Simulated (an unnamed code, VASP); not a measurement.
# One calculation of Te2Mo, two programs

File INCAR:

```
ALGO = Normal ; EDIFF = 1E-6
ENCUT = 520 ; ISIF = 2
ISMEAR = 0 ; LASPH = True
LCHARG = True ; LELF = True
LREAL = False ; LVHAR = True
LWAVE = False ; NBANDS = 35
NELM = 60 ; PREC = Accurate
SIGMA = 0.05
```

The input KPOINTS:

```
k-points
0
Gamma
  12 12 2
```

The input POSCAR:

```
Te2Mo
1.0
    3.5181997508      0.0000000000      0.0000000000
   -1.7590998754      3.0468503597      0.0000000000
    0.0000000000      0.0000000000     13.9736000000
Te Mo
4 2
Direct
    0.3333333333      0.6666666667      0.6210000000
    0.6666666667      0.3333333333      0.1210000000
    0.3333333333      0.6666666667      0.8790000000
    0.6666666667      0.3333333333      0.3790000000
    0.3247136511      0.6603566213      0.2486241367
    0.6666666667      0.3333333333      0.7500000000
```

Input for the unnamed code:

```yaml
crystal:
  lattice:
    - [3.5181997508, 0.0, 0.0]
    - [-1.7590998754, 3.0468503597, 0.0]
    - [0.0, 0.0, 13.9736]
  atoms:
    - { symbol: Te, position: [0.3333333333, 0.6666666667, 0.621] }
    - { symbol: Te, position: [0.6666666667, 0.3333333333, 0.121] }
    - { symbol: Te, position: [0.3333333333, 0.6666666667, 0.879] }
    - { symbol: Te, position: [0.6666666667, 0.3333333333, 0.379] }
    - { symbol: Mo, position: [0.3247136511, 0.6603566213, 0.2486241367] }
    - { symbol: Mo, position: [0.6666666667, 0.3333333333, 0.75] }
basis:
  ecutwfc: 420
kpoints:
  mp_grid: { grid: [12, 12, 2] }
hamiltonian:
  xc: lda
scf:
  occupations: { method: gaussian, width: 0.05 }
output:
  forces: true
  stress: true
  eigenvalues: true
```

Alike in both runs: task single point; functional LDA; k mesh 12 × 12 × 2; occupations gaussian, width 0.05 eV; no spin polarisation.

```csv
,VASP,unnamed code
version,VASP 6.6.1,unnamed code
potentials or method,"VASP PAW LDA potentials, release 64 (Te, Mo_sv)","scalar-relativistic, plane waves, PAW"
plane-wave cutoff (eV),520,420
valence electrons in the cell,52,92
```

```csv
,VASP,unnamed code,unnamed code less VASP
gap on the k mesh at the Fermi level (eV),0.71,0.72,+0.011
least direct gap on the mesh (eV),1.03,1.03,-0.001
pressure (GPa),-2.8,-3.0,-0.22
"traceless stress, the component that is largest in VASP (GPa)",-0.21,-0.15,+0.056
rms of the force components (eV/Å),0.193,0.208,+0.0149
```

LDA's correlation is that of Perdew and Zunger in VASP and of Perdew and Wang (1992) in the unnamed code. Atom by atom the forces differ by 0.026 eV/Å (rms over components). VASP's potentials hold 52 valence electrons a cell and the unnamed code's 92, so a difference there can come from the potentials and not from the codes.

Neither program's run includes spin-orbit coupling.

Run times:

|  | unnamed code | VASP |
| --- | --- | --- |
| wall time | 63 s | not given |
| run on | 2 threads | 1 core |
| processor | Arm Neoverse V1 | Intel Xeon Platinum 8559C (Emerald Rapids) |
| launch command | `dft run input.yaml --threads 2 --pin off --max-ram 5120MiB --backend cpu --events-out ev --progress --plain --runs-dir out` | `mpirun -np 1 vasp_std > vasp.out` |

Each time is that of a single run on a shared host, so it is rough. A time includes anything else that the run computed. The unnamed code was a development build.
